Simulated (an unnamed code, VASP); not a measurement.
**Pb in VASP and in the unnamed code**

The input INCAR:

```
SYSTEM = Pb
PREC = Accurate ; ENCUT = 520
EDIFF = 1E-6 ; ISMEAR = -1
SIGMA = 0.08 ; LREAL = .False.
LASPH = .True. ; NELM = 60
ALGO = Normal ; ISIF = 2
LWAVE = .False. ; LCHARG = .False.
GGA = PE ; NBANDS = 21
```

The input KPOINTS:

```
Automatic mesh
0
Gamma
  14 14 8
  0 0 0
```

File POSCAR:

```
Pb
1.0
    3.5030477244      0.0000000000      0.0000000000
   -1.7515238622      3.0337283200      0.0000000000
    0.0000000000      0.0000000000      5.6270209464
Pb
2
Direct
    0.3333333333      0.6666666667      0.2500000000
    0.6666666667      0.3333333333      0.7500000000
```

Input for the unnamed code:

```yaml
crystal:
  lattice:
    - [3.5030477244, 0.0, 0.0]
    - [-1.7515238622, 3.03372832, 0.0]
    - [0.0, 0.0, 5.6270209464]
  atoms:
    - { symbol: Pb, position: [0.3333333333, 0.6666666667, 0.25] }
    - { symbol: Pb, position: [0.6666666667, 0.3333333333, 0.75] }
kpoints:
  mp_grid: { grid: [14, 14, 8] }
scf:
  occupations: { method: fermi_dirac, width: 0.08 }
hamiltonian:
  xc: pbe
  pseudopotentials: { kind: all_electron, lapw: { basis_error: 0.0005 } }
output:
  forces: true
  stress: true
  eigenvalues: true
```

Change from the starting cell: volume scaled by 1.02.

Alike in both runs: task single point; functional PBE; k mesh 14 × 14 × 8; occupations fermi-dirac, width 0.08 eV; no spin polarisation.

|  | VASP | unnamed code |
| --- | --- | --- |
| version | VASP 6.6.1 | unnamed code |
| potentials or method | VASP PAW PBE potentials, release 64 (Pb_d), cutoff 520 eV | all-electron LAPW, scalar-relativistic |

```tsv
	VASP	unnamed code	unnamed code less VASP
pressure (GPa)	2.9	3.0	+0.07
traceless stress, the component that is largest in VASP (GPa)	1.15	1.16	+0.005
```

The unnamed code ran all-electron here, and VASP with PAW potentials.

Spin-orbit coupling is off throughout.
